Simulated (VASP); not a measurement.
Wanted: the native input for a VASP 6.6.1 run.

| Property | Result |
| --- | --- |
| Task | single point |
| Functional | PBE |
| Potentials or basis | VASP PAW PBE potentials, release 64 (Ti_sv, B, H) |
| Cutoff | 420 eV |
| k mesh | 1 × 1 × 1 |
| Occupations | methfessel-paxton, width 0.1 eV |
| Spin | no spin polarisation |
| Dipole correction | no |
| Further INCAR settings | LREAL = Auto; ALGO = Normal; EDIFF = 1e-06; NBANDS = 132 |

The structure of Ti12B24H (a cell with a defect) lies in POSCAR:

```
Ti12B24H
1.0
    6.0635047500      0.0000000600      0.0000000000
   -4.5476286400      7.8767236800      0.0000000000
    0.0000000000      0.0000000000      6.4483601500
Ti B H
12 24 1
Direct
    0.0007220391     -0.0024084887      0.0149611681
   -0.0029319203      0.0001654241      0.5070279767
    0.0093750963      0.3418181352      0.0073234123
   -0.0093021360      0.3281172611      0.5134972184
   -0.0107339015      0.6615581824      0.0092755365
    0.0033803061      0.6699101319      0.5108259966
    0.4897126070     -0.0039075929      0.0064124830
    0.4992492497     -0.0002220504      0.5140586014
    0.4913940277      0.3289996039      0.0113329588
    0.5039476226      0.3371418216      0.5052072037
    0.5045632532      0.6703002650      0.0104324198
    0.4903242242      0.6622087028      0.5093588019
    0.1612853660      0.2219045712      0.2491495454
    0.3327361691      0.1099811311      0.2482494716
    0.1659696318      0.2243592719      0.7461445838
    0.3331809042      0.1099124478      0.7490774224
    0.1621663417      0.5556340641      0.2494009271
    0.3347798889      0.4448411703      0.2475407643
    0.1619185766      0.5556975423      0.7464111632
    0.3342042250      0.4447377009      0.7470700904
    0.1616439036      0.8881775310      0.2501301048
    0.3328070171      0.7761902319      0.2483322834
    0.1610834210      0.8878607749      0.7492354471
    0.3323026792      0.7766882817      0.7464913386
    0.6611751381      0.2222205617      0.2499196637
    0.8333507369      0.1103755807      0.2557011336
    0.6593894181      0.2231147152      0.7435040675
    0.8326864491      0.1104815892      0.7438332985
    0.6620419516      0.5554964396      0.2468976551
    0.8328214992      0.4440167120      0.2485616440
    0.6618275687      0.5551798105      0.7476655906
    0.8332045839      0.4441050736      0.7473622577
    0.6617089248      0.8887702863      0.2477191042
    0.8338326683      0.7766619979      0.2477150722
    0.6595997705      0.8865924773      0.7447203457
    0.8329220789      0.7762683063      0.7479233306
   -0.1696800251      0.1161311539     -0.0383356379
```

The input as run:

INCAR

```
PREC = Accurate
ENCUT = 420
EDIFF = 1E-6
ISMEAR = 1
SIGMA = 0.1
LREAL = Auto
LASPH = True
NELM = 120
ALGO = Normal
ISIF = 2
LWAVE = False
LCHARG = True
GGA = PE
LELF = True
LVHAR = True
NBANDS = 132
GGA_COMPAT = False
```

KPOINTS

```
regular mesh
0
Gamma
  1 1 1
```

Potentials or basis: VASP PAW PBE potentials, release 64 (Ti_sv, B, H).

Run with:

```sh
$ cat potpaw_PBE.64/Ti_sv/POTCAR potpaw_PBE.64/B/POTCAR potpaw_PBE.64/H/POTCAR > POTCAR
$ mpirun -np 1 vasp_gam > vasp.out
```

It gave:

The pressure is 4.6 GPa. The largest force is 0.028 eV/Å. The band gap on the k mesh is zero (an odd number of electrons rules out a gap without spin polarisation).

Caveat: the k points lie up to 1.06 Å⁻¹ apart, too coarse for converged energies and pressures of a metal; an odd number of electrons without spin polarisation forces a metal; a magnetic or distorted state may lie lower.

Run time: 2.4 min on 1 thread of Intel(R) Xeon(R) Processor (Emerald Rapids) (shared host), peak memory 0.34 GiB.
